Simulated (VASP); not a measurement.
# Li8Nb8HO23 (a cell with a defect) in VASP: notebook

Runs on Li8Nb8HO23 (a cell with a defect). Level: PBE. Tasks: single point.

All numbers are computed with VASP 6.6.1; they aren't measurements. Logs are shortened: lines on timing, memory, paths and dates and some standing lists are left out, and cuts for length are marked.

## (1) The cell of the first run

The cell holds a defect, 40 atoms: a = 5.550 Å, b = 11.101 Å, c = 11.101 Å, α = 55.75°, β = 55.75°, γ = 55.75°.

## (2) Single point, PBE, collinear spin

INCAR reads:

```
SYSTEM = Li8Nb8HO23
  ALGO = Normal
  EDIFF = 1E-7
  ENCUT = 520
  GGA = PE
  ISIF = 2
  ISMEAR = 0
  ISPIN = 2
  LASPH = .True.
  LCHARG = .False.
  LMAXMIX = 4
  LORBIT = 11
  LREAL = Auto
  LWAVE = .False.
  MAGMOM = 0 0 0 0 0 0 0 0 0.02 0.03 0.08 0.04 0.05 0.18 0.07 0.03 0 0 0 0 0 0 0 0 0 0 0 0 -0.01 -0.01 0 0 -0.01 0 0.01 0 0 0 0 0
  NBANDS = 164
  NELM = 150
  NUPDOWN = 1.0
  PREC = Accurate
  SIGMA = 0.01
```

KPOINTS reads:

```
Automatic mesh
0
Gamma
  1 1 1
  0.25 0.25 0.25
```

POSCAR reads:

```
Li8Nb8HO23
1.0
    2.5949501400      1.4981951600      4.6722232500
   -5.1899002700      2.9963903200      9.3444465000
    0.0000000000     -5.9927806400      9.3444465000
Li Nb O H
8 8 23 1
Direct
    0.7299538062      0.3462489120      0.3570180628
    0.2109126290      0.1233429917      0.1061675544
    0.7068513405      0.3589055255      0.8649521710
    0.2218404432      0.1108971126      0.6071467457
    0.7198804954      0.8616954165      0.3694547773
    0.2225049806      0.6090785160      0.1110819046
    0.7191680482      0.8566418524      0.8600586397
    0.2038202295      0.6163602275      0.6135235062
    0.9854379818      0.5023904013      0.5018221833
    0.5001336782      0.2508851027      0.2502763343
    0.9947820447      0.5065539292      1.0013896504
    0.4903058695      0.2527588760      0.7539251502
    0.9991115289      1.0026793924      0.5026344751
    0.4957164957      0.7699741631      0.2455420595
    1.0088388435      1.0041248490      0.9939237936
    0.5014531976      0.7498933880      0.7519826711
    0.2860651000      0.3256071111      0.4416305556
    0.6453398123      0.4396614444      0.1375776505
    0.8946340630      0.1376348818      0.3212636887
    0.3915924294      0.0694311196      0.3932231017
    0.7803527067      0.1887409151      0.0736884280
    0.1437082286      0.3826084184      0.1959284609
    0.2834077513      0.3212666410      0.9396518670
    0.6326621951      0.4479815533      0.6351785736
    0.8953880698      0.1423320430      0.8167505595
    0.3908994988      0.0680093352      0.8896441992
    0.7786972579      0.1905090950      0.5740869155
    0.1464482367      0.3901878556      0.6882307329
    0.2843403817      0.8198570270      0.4434679724
    0.6413817266      0.9462318174      0.1277137499
    0.8910659491      0.6376437304      0.3186138102
    0.7722745806      0.6821151208      0.0805349658
    0.1340020163      0.8826770920      0.1994514716
    0.2799121765      0.8191768003      0.9437386991
    0.6439089229      0.9420332287      0.6382488715
    0.8881414901      0.6401732643      0.8199756786
    0.3916644437      0.5687979919      0.8891223311
    0.7905170363      0.6896701925      0.5702937297
    0.1434375215      0.8848210299      0.6963980195
    0.3849268728      0.5731416356      0.3874262882
```

Potentials or basis: VASP PAW PBE potentials, release 64 (Li_sv, Nb_sv, O, H).

Command:

```bash
$ cat potpaw_PBE.64/Li_sv/POTCAR potpaw_PBE.64/Nb_sv/POTCAR potpaw_PBE.64/O/POTCAR potpaw_PBE.64/H/POTCAR > POTCAR
$ mpirun -np 1 vasp_std > vasp.out
```

OUTCAR:

```text
SYSTEM = Li8Nb8HO23
   EDIFF = 1E-7
   ENCUT = 520
   GGA = PE
   ISIF = 2
   ISMEAR = 0
   ISPIN = 2
   LASPH = .True.
   LORBIT = 11
   LREAL = Auto
   NELM = 150
   NUPDOWN = 1.0
   PREC = Accurate

 ion  position               nearest neighbor table
   1  0.730  0.346  0.357-  22 2.06  27 2.09  19 2.14  17 2.19  18 2.26
   2  0.211  0.123  0.106-  23 2.00  19 2.05  30 2.11  21 2.26
   3  0.707  0.359  0.865-  37 2.04  21 2.09  28 2.17  23 2.22  25 2.27
   4  0.222  0.111  0.607-  25 2.07  35 2.09  17 2.12  20 2.23  27 2.27
   5  0.720  0.862  0.369-  38 2.03  20 2.03  33 2.03
   6  0.223  0.609  0.111-  31 2.05  34 2.07  18 2.08
   7  0.719  0.857  0.860-  26 2.08  39 2.08  32 2.16  36 2.25  34 2.27  35 2.28
   8  0.204  0.616  0.614-  36 2.01  29 2.06  24 2.08  38 2.20
   9  0.985  0.502  0.502-  24 1.86  31 1.88  17 1.90  38 2.10  28 2.14
  10  0.500  0.251  0.250-  22 1.87  21 1.90  20 1.91  18 2.10  17 2.16  19 2.17
  11  0.995  0.507  0.001-  36 1.90  18 1.91  23 1.98  32 2.02  37 2.13  22 2.15
  12  0.490  0.253  0.754-  28 1.88  26 1.91  27 1.93  23 2.07  24 2.14  25 2.18
  13  0.999  0.003  0.503-  19 1.89  35 1.90  29 1.94  27 2.09  39 2.14  20 2.14
  14  0.496  0.770  0.246-  33 1.86  32 1.96  30 1.98  29 2.06  31 2.16
  15  0.009  0.004  0.994-  25 1.88  34 1.91  30 1.94  26 2.08  21 2.11  33 2.18
  16  0.501  0.750  0.752-  39 1.89  37 1.90  38 1.94  34 2.11  36 2.12  35 2.12
  17  0.286  0.326  0.442-   9 1.90   4 2.12  10 2.16   1 2.19
[... 7 lines left out ...]
  25  0.895  0.142  0.817-  15 1.88   4 2.07  12 2.18   3 2.27
  26  0.391  0.068  0.890-  12 1.91   7 2.08  15 2.08
  27  0.779  0.191  0.574-  12 1.93  13 2.09   1 2.09   4 2.27
  28  0.146  0.390  0.688-  12 1.88   9 2.14   3 2.17
  29  0.284  0.820  0.443-  13 1.94  14 2.06   8 2.06
  30  0.641  0.946  0.128-  15 1.94  14 1.98   2 2.11
  31  0.891  0.638  0.319-   9 1.88   6 2.05  14 2.16
  32  0.772  0.682  0.081-  14 1.96  11 2.02   7 2.16
  33  0.134  0.883  0.199-  14 1.86   5 2.03  15 2.18
  34  0.280  0.819  0.944-  15 1.91   6 2.07  16 2.11   7 2.27
  35  0.644  0.942  0.638-  13 1.90   4 2.09  16 2.12   7 2.28
  36  0.888  0.640  0.820-  11 1.90   8 2.01  16 2.12   7 2.25
  37  0.392  0.569  0.889-  16 1.90   3 2.04  11 2.13
  38  0.791  0.690  0.570-  16 1.94   5 2.03   9 2.10   8 2.20
  39  0.143  0.885  0.696-  16 1.89   7 2.08  13 2.14
  40  0.385  0.573  0.387-

  LATTYP: Found a base centered monoclinic cell.
 ALAT       =    15.1977748256
 B/A-ratio  =     0.6829815986
 C/A-ratio  =     0.3652177898
 COS(beta)  =    -0.0918250328

  Lattice vectors:

 A1 = (   7.7848504100,  -1.4981951600,  -4.6722232500)
 A2 = (   2.5949501400,   7.4909758000,  -4.6722232500)
 A3 = (   2.5949501400,   1.4981951600,   4.6722232500)

Analysis of symmetry for initial positions (statically):
=====================================================================
 Subroutine PRICEL returns:
 Original cell was already a primitive cell.

 Routine SETGRP: Setting up the symmetry group for a
 base centered monoclinic supercell.

 Subroutine GETGRP returns: Found  1 space group operations
 (whereof  1 operations were pure point group operations)
 out of a pool of  4 trial point group operations.

The static configuration has the point symmetry C_1 .

Analysis of symmetry for dynamics (positions and initial velocities):
=====================================================================
 Subroutine PRICEL returns:
 Original cell was already a primitive cell.

 Routine SETGRP: Setting up the symmetry group for a
 base centered monoclinic supercell.

 Subroutine GETGRP returns: Found  1 space group operations
 (whereof  1 operations were pure point group operations)
 out of a pool of  4 trial point group operations.

The dynamic configuration has the point symmetry C_1 .

Analysis of structural, dynamic, and magnetic symmetry:
=====================================================================
 Subroutine PRICEL returns:
 Original cell was already a primitive cell.

 Routine SETGRP: Setting up the symmetry group for a
 base centered monoclinic supercell.

 Subroutine GETGRP returns: Found  1 space group operations
[... 138 lines left out ...]
   number of dos      NEDOS =    301   number of ions     NIONS =     40
   total plane-waves  NPLWV = 296352
   dimension x,y,z NGX =    42 NGY =   84 NGZ =   84
   dimension x,y,z NGXF=    84 NGYF=  168 NGZF=  168
   ions per type =               8   8  23   1
   NGX,Y,Z   is equivalent  to a cutoff of  12.58, 12.58, 12.58 a.u.
   NGXF,Y,Z  is equivalent  to a cutoff of  25.16, 25.16, 25.16 a.u.
 SYSTEM =  Li8Nb8HO23
   PREC   = accura    normal or accurate (medium, high low for compatibility)
   ISTART =      0    job   : 0-new  1-cont  2-samecut
   ICHARG =      2    charge: 1-file 2-atom 10-const
   ISPIN  =      2    spin polarized calculation?
   LNONCOLLINEAR =      F non collinear calculations
   LSORBIT =      F    spin-orbit coupling
[... 23 lines left out ...]
     AMIX_MAG =   1.60;   BMIX_MAG =  1.00
  volume/ion in A,a.u.               =      10.90        73.55
  Fermi-wavevector in a.u.,A,eV,Ry     =   1.390276  2.627242 26.298275  1.932869
  Thomas-Fermi vector in A             =   2.514227
   LORBIT       =     11    0 simple, 1 ext, 2 COOP (PROOUT), +10 PAW based schemes
   GGA     = PE    functional components
   LHFCALC =     F    Hartree Fock is set to
   AEXX    =    0.0000 exact exchange contribution
   IVDW    =     0    specifies the selected vdW correction
   LEPSILON=     F    determine dielectric tensor
   LRPA    =     F    only Hartree local field effects (RPA)
 spin polarized calculation
 Gauss-broadening in eV      SIGMA  =   0.01
  energy-cutoff  :      520.00
  volume of cell :      435.95
 maximum number of plane-waves:     11741
 NGX is ok and might be reduce to    42
   NGX = 21   NGY = 41   NGZ = 41

 number of electron     267.0000012 magnetization       1.0000077

 Free energy of the ion-electron system (eV)
  ---------------------------------------------------
  ext. energy  EPLUGINS =         0.00000000
  ---------------------------------------------------
  free energy    TOTEN  =      -313.92527242 eV

  energy without entropy =     -313.92527242  energy(sigma->0) =     -313.92527242

 E-fermi :   3.4899     XC(G=0): -10.5953

 val. band max:        6.3887812588   @ k =   0.2500   0.2500   0.2500
 cond. band min:       6.6775849294   @ k =   0.2500   0.2500   0.2500
 fundamental gap:      0.2888036706
 Fermi energy:         6.5150013508

 spin component 1

 k-point     1 :       0.2500    0.2500    0.2500
  band No.  band energies     occupation
      1     -50.9876      1.00000
      2     -50.9830      1.00000
      3     -50.9708      1.00000
      4     -50.9663      1.00000
      5     -50.9320      1.00000
      6     -50.9279      1.00000
[... 137 lines left out ...]
    144       7.5734      0.00000
    145       7.6565      0.00000
 Fermi energy:         3.4899167467

 spin component 2

 k-point     1 :       0.2500    0.2500    0.2500
  band No.  band energies     occupation
      1     -50.9419      1.00000
      2     -50.9292      1.00000
      3     -50.9268      1.00000
      4     -50.8981      1.00000
      5     -50.8954      1.00000
      6     -50.8645      1.00000
[... 137 lines left out ...]
    144       7.7289      0.00000
    145       7.7406      0.00000
 [bands above 145 left out]

------------------------ aborting loop because EDIFF is reached ----------------------------------------

  FORCE on cell =-STRESS in cart. coord.  units (eV):
  Direction    XX          YY          ZZ          XY          YZ          ZX
  --------------------------------------------------------------------------------------
  -------------------------------------------------------------------------------------
  Total       -0.8017644     -0.0356606     -1.6894848     -1.6226130      0.9414878      1.8052616
  in kB       -2.9466265     -0.1310592     -6.2091570     -5.9633911      3.4601349      6.6346572
  external PRESSURE =      -3.0956143 kB  Pullay stress =       0.0000000 kB

 VOLUME and BASIS-vectors are now :
 -----------------------------------------------------------------------------
  energy-cutoff  :      520.00
  volume of cell :      435.95
      direct lattice vectors                 reciprocal lattice vectors
     2.594950140  1.498195160  4.672223250     0.192681930  0.111244964  0.071343623
    -5.189900270  2.996390320  9.344446500    -0.096340965  0.055622482  0.035671811
     0.000000000 -5.992780640  9.344446500     0.000000000 -0.111244964  0.035671811

 POSITION                                       TOTAL-FORCE (eV/Angst)
 -----------------------------------------------------------------------------------
      0.09720     -0.00842      9.98215         0.000630     -0.008144      0.000530
     -0.09283      0.04933      3.13008         0.000215     -0.002313     -0.002655
     -0.02844     -3.04905     14.73884         0.005412     -0.000543     -0.002676
      0.00012     -2.97385      7.74621        -0.001262      0.001230      0.003433
     -2.60406      1.44644     14.86786         0.006479     -0.000753     -0.003586
     -2.58367      1.49270      7.76909        -0.001935      0.006979     -0.005986
[... 32 lines left out ...]
     -4.21992     -1.30719     15.44579        -0.007594      0.014415     -0.021223
     -1.97568     -0.02771     10.77444        -0.012015      0.012548     -0.008310
 -----------------------------------------------------------------------------------
    total drift:                               -0.001090     -0.006213     -0.008248

  FREE ENERGIE OF THE ION-ELECTRON SYSTEM (eV)
  ---------------------------------------------------
  free  energy   TOTEN  =      -313.9252724157 eV

  energy  without entropy=     -313.9252724157  energy(sigma->0) =     -313.92527242

 total charge

# of ion       s       p       d       tot
------------------------------------------
    1        2.012   0.044   0.000   2.057
    2        2.013   0.046   0.000   2.060
    3        2.012   0.044   0.000   2.055
    4        2.012   0.044   0.000   2.056
    5        2.014   0.046   0.000   2.059
    6        2.012   0.044   0.000   2.056
[... 32 lines left out ...]
   39        1.570   3.495   0.000   5.066
   40        0.555   0.003   0.000   0.558
--------------------------------------------------
tot         70.405 129.766  16.727 216.898

 magnetization (x)

# of ion       s       p       d       tot
------------------------------------------
    1        0.000   0.000   0.000   0.000
    2       -0.000   0.000   0.000   0.000
    3       -0.000   0.000   0.000   0.000
    4        0.000   0.000   0.000   0.000
    5       -0.000   0.000   0.000   0.000
    6        0.000   0.000   0.000   0.000
[... 32 lines left out ...]
   39        0.000  -0.000   0.000  -0.000
   40       -0.001   0.001   0.000  -0.001
--------------------------------------------------
tot          0.004  -0.045   0.836   0.795
```

It took 10 min on 1 thread of Intel Xeon Platinum 8559C (Emerald Rapids), shared host; peak memory 0.89 GiB.

Results:

| Property | Result |
| --- | --- |
| Free energy | -313.9253 eV |
| Largest force | 0.046 eV/Å |
| Net moment | 1.00 μB per cell |
| Site moments | Li +0.00; Nb +0.03, +0.05, +0.13, +0.07, +0.09, +0.31, +0.12, +0.06; O -0.00, +0.00, -0.01, +0.01 (each value once); H -0.00 μB |
| Valence electrons inside the program's atomic spheres | Li 2.06; Nb 10.47, 10.43, 10.40, 10.41, 10.44, 10.42 (each value once); O 5.06, 5.07 (each value once); H 0.56 |

Forces on the atoms (eV/Å):
```
Li   0.001 -0.008  0.001
Li   0.000 -0.002 -0.003
Li   0.005 -0.001 -0.003
Li  -0.001  0.001  0.003
Li   0.006 -0.001 -0.004
Li  -0.002  0.007 -0.006
Li   0.004  0.002 -0.002
Li   0.005 -0.005 -0.003
Nb   0.017  0.009  0.042
Nb  -0.002 -0.004  0.034
Nb   0.003  0.016  0.029
Nb   0.008 -0.004  0.014
Nb   0.000 -0.017  0.036
Nb   0.016 -0.002  0.005
Nb   0.001  0.014  0.015
Nb   0.007  0.005  0.027
O   -0.020  0.008  0.000
O    0.006 -0.003 -0.001
O   -0.016 -0.005 -0.006
O   -0.011  0.006 -0.007
O    0.008 -0.010 -0.007
O   -0.004  0.008 -0.009
O   -0.022  0.012 -0.001
O    0.011 -0.007 -0.011
O   -0.003 -0.022 -0.011
O   -0.016  0.003 -0.010
O    0.002 -0.019 -0.008
O    0.007  0.002 -0.018
O   -0.011 -0.002  0.000
O    0.014  0.003  0.000
O    0.003 -0.007 -0.002
O    0.016 -0.017 -0.014
O   -0.005  0.027 -0.016
O   -0.015  0.010 -0.001
O    0.008  0.002 -0.005
O   -0.004 -0.003 -0.007
O   -0.009 -0.009 -0.009
O    0.016 -0.013 -0.015
O   -0.008  0.014 -0.021
H   -0.012  0.013 -0.008
```

Caveat: the k points lie up to 1.14 Å⁻¹ apart, too coarse for converged energies, forces and pressures; the cutoff is under 1.25 times the usual one of these potentials, so pressure, stress and relaxed cells hold a basis-set (Pulay) error; the total moment is fixed, so each spin has its own Fermi level and the state may be an excited one.

## (3) Single point, PBE, collinear spin

INCAR reads:

```
ALGO = Normal
EDIFF = 1E-6
ENCUT = 520
GGA = PE
ISIF = 2
ISMEAR = 0
ISPIN = 2
LASPH = T
LCHARG = T
LELF = T
LMAXMIX = 4
LORBIT = 11
LREAL = Auto
LVHAR = T
LWAVE = F
MAGMOM = 0 0 0 0 0 0 0 0 0.1 0.05 0.1 0.1 0.08 0.35 0.18 0.08 -0.01 0 0 0 0 0 0 0 0.02 0 -0.01 0 -0.01 -0.01 -0.01 -0.01 -0.01 0 0 0 0 0 0 0
NBANDS = 164
NELECT = 268.0
NELM = 150
NUPDOWN = 2.0
PREC = Accurate
SIGMA = 0.01
```

KPOINTS is that of step 2.

POSCAR reads:

```
Li8Nb8HO23
1.0
    2.5949501400      1.4981951600      4.6722232500
   -5.1899002700      2.9963903200      9.3444465000
    0.0000000000     -5.9927806400      9.3444465000
Li Nb O H
8 8 23 1
Direct
    0.7311028987      0.3446193076      0.3587788990
    0.2091707484      0.1191025050      0.1091186892
    0.7257776672      0.3549703957      0.8610033531
    0.2168158329      0.1128127623      0.6135734843
    0.7297329344      0.8613360212      0.3665552595
    0.2173515826      0.6081116605      0.1131575981
    0.7217297063      0.8557164538      0.8609343482
    0.2068044645      0.6103872500      0.6161984446
    0.9923466164      0.5015563897      0.5047192411
    0.5013284746      0.2499786034      0.2521503976
    0.9947162866      0.5049954462      1.0037356842
    0.5061781023      0.2491011189      0.7560975911
    0.9959381030      1.0027999030      0.5055019315
    0.5052033689      0.7661898729      0.2481913161
    1.0091175710      0.9993403498      1.0042887283
    0.5033319868      0.7482715951      0.7539963334
    0.2879946303      0.3247855213      0.4408476105
    0.6391957955      0.4434557516      0.1377891646
    0.8916820304      0.1389172992      0.3200437219
    0.3947694214      0.0680730008      0.3894571784
    0.7771128028      0.1943889481      0.0712713758
    0.1406773073      0.3841420234      0.1957561218
    0.2722951418      0.3221562602      0.9411873481
    0.6332651834      0.4495949758      0.6351814212
    0.8877599939      0.1466098767      0.8164942923
    0.3905640119      0.0690454778      0.8851592607
    0.7847315564      0.1904288269      0.5707424215
    0.1543416932      0.3917546992      0.6855423138
    0.2727062884      0.8201644540      0.4427907849
    0.6334625454      0.9499614993      0.1318845633
    0.8864072863      0.6345579741      0.3207629018
    0.7718705392      0.6864314146      0.0764034024
    0.1340272667      0.8876071681      0.1919537055
    0.2716696801      0.8211436901      0.9400689597
    0.6392452999      0.9439560666      0.6371365949
    0.8855788932      0.6405408231      0.8196760272
    0.3925965641      0.5671500122      0.8882111532
    0.7887840611      0.6923888003      0.5677761098
    0.1442592049      0.8826279157      0.6935897568
    0.3838365376      0.5735678858      0.3850125107
```

Potentials or basis: VASP PAW PBE potentials, release 64 (Li_sv, Nb_sv, O, H).

Command:

```bash
$ cat potpaw_PBE.64/Li_sv/POTCAR potpaw_PBE.64/Nb_sv/POTCAR potpaw_PBE.64/O/POTCAR potpaw_PBE.64/H/POTCAR > POTCAR
$ mpirun -np 1 vasp_std > vasp.out
```

Run time: 9 min. Hardware: 1 thread of Intel Xeon Platinum 8559C (Emerald Rapids), shared host; peak memory 0.9 GiB.

Results (log left out):

| Property | Result |
| --- | --- |
| Free energy | -307.2999 eV |
| Largest force | 0.028 eV/Å |
| Net moment | 2.00 μB per cell |
| Site moments | Li +0.00, -0.00 (each value once); Nb +0.17, +0.09, +0.14, +0.55, +0.29, +0.12 (each value once); O -0.01, -0.00, +0.00, +0.02 (each value once); H -0.00 μB |
| Valence electrons inside the program's atomic spheres | Li 2.06; Nb 10.49, 10.45, 10.43, 10.41, 10.42, 10.46 (each value once); O 5.07, 5.06, 5.08 (each value once); H 0.56 |

Forces in eV/Å, atoms in the order of the input:
```
Li  -0.001  0.001 -0.002
Li   0.000 -0.003 -0.004
Li   0.000  0.002 -0.002
Li   0.002  0.004 -0.004
Li  -0.003 -0.001 -0.004
Li  -0.001  0.004 -0.004
Li  -0.002  0.001 -0.002
Li   0.001  0.003 -0.004
Nb  -0.002  0.002  0.028
Nb   0.003  0.006  0.026
Nb   0.012 -0.001  0.017
Nb  -0.002  0.005  0.013
Nb   0.014  0.007  0.017
Nb  -0.003  0.003  0.004
Nb   0.001 -0.001  0.015
Nb   0.001  0.006  0.023
O   -0.006  0.011 -0.004
O    0.011 -0.005 -0.010
O   -0.010 -0.015 -0.004
O   -0.018  0.000 -0.007
O    0.011 -0.011 -0.013
O    0.005  0.010 -0.007
O   -0.012  0.011 -0.001
O    0.009 -0.004 -0.009
O   -0.001 -0.014 -0.002
O   -0.013 -0.004 -0.006
O    0.000 -0.014 -0.003
O    0.007  0.005 -0.006
O   -0.011  0.010 -0.004
O    0.017  0.000 -0.003
O   -0.010 -0.006 -0.006
O   -0.003 -0.014  0.004
O    0.017  0.015  0.004
O   -0.007  0.010 -0.004
O    0.011 -0.005 -0.007
O   -0.008 -0.011 -0.007
O   -0.011 -0.001 -0.008
O    0.003 -0.014 -0.004
O    0.003  0.009 -0.007
H   -0.003  0.002 -0.003
```

Caveat: the k points lie up to 1.14 Å⁻¹ apart, too coarse for converged energies, forces and pressures; the cell carries a net charge on a neutralising background, which shifts energy and pressure; the cell is charged against a uniform background, so pressure and absolute levels hang on convention; the cutoff is under 1.25 times the usual one of these potentials, so pressure, stress and relaxed cells hold a basis-set (Pulay) error; the moment is held away from its start; the total moment is fixed, so each spin has its own Fermi level and the state may be an excited one.
